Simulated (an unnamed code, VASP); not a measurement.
# One calculation of MgS5, two programs

```
Mg S
1.0
     4.67919    0.00000    0.00000
    -2.33959    4.05229    0.00000
     0.00000    0.00000    7.56799
Mg S
1 5
Direct
  0.00000 0.00000 0.00000
  0.00000 0.73927 0.50000
  0.73927 0.00000 0.50000
  0.26073 0.26073 0.50000
  0.66667 0.33333 0.00000
  0.33333 0.66667 0.00000
```

Change from the starting cell: species swapped into the Mg5Zn type (P-62m, No. 189).

Alike in both runs: task relaxation of cell and atoms; functional PBE; k mesh 6 × 6 × 2; occupations gaussian, width 0.1 eV; no spin polarisation.

|  | VASP | unnamed code |
| --- | --- | --- |
| version | VASP 6.6.1 | unnamed code |
| potentials or method | VASP PAW PBE potentials, release 64 (Mg_sv, S) | scalar-relativistic, plane waves, PAW |
| plane-wave cutoff (eV) | 840 | 420 |
| valence electrons in the cell | 40 | 40 |

|  | VASP | unnamed code | unnamed code less VASP |
| --- | --- | --- | --- |
| gap on the k mesh at the Fermi level, each at its own relaxed structure (eV) | none | none | - |
| relaxed volume (Å³/atom) | 23.49 | 22.97 | -0.516 |
| relaxed length of the cell vector where the two differ most in proportion (Å) | 7.538 | 7.359 | -0.1784 |

A gap of «none» marks a metal or a gap that the smearing closes.

The k mesh is coarse, so the values compare programs but aren't converged.

How long it took:

- unnamed code: 30 s of wall time on 1 thread of an Arm Neoverse V1, started by `dft run input.yaml --threads 1 --pin off --max-ram 2560MiB --backend cpu --events-out ev --progress --plain --runs-dir out`.

Each run was timed once on a host shared with other jobs, which can slow it. The unnamed code's time covers its whole relaxation, of 6 steps. The unnamed code was a development build.
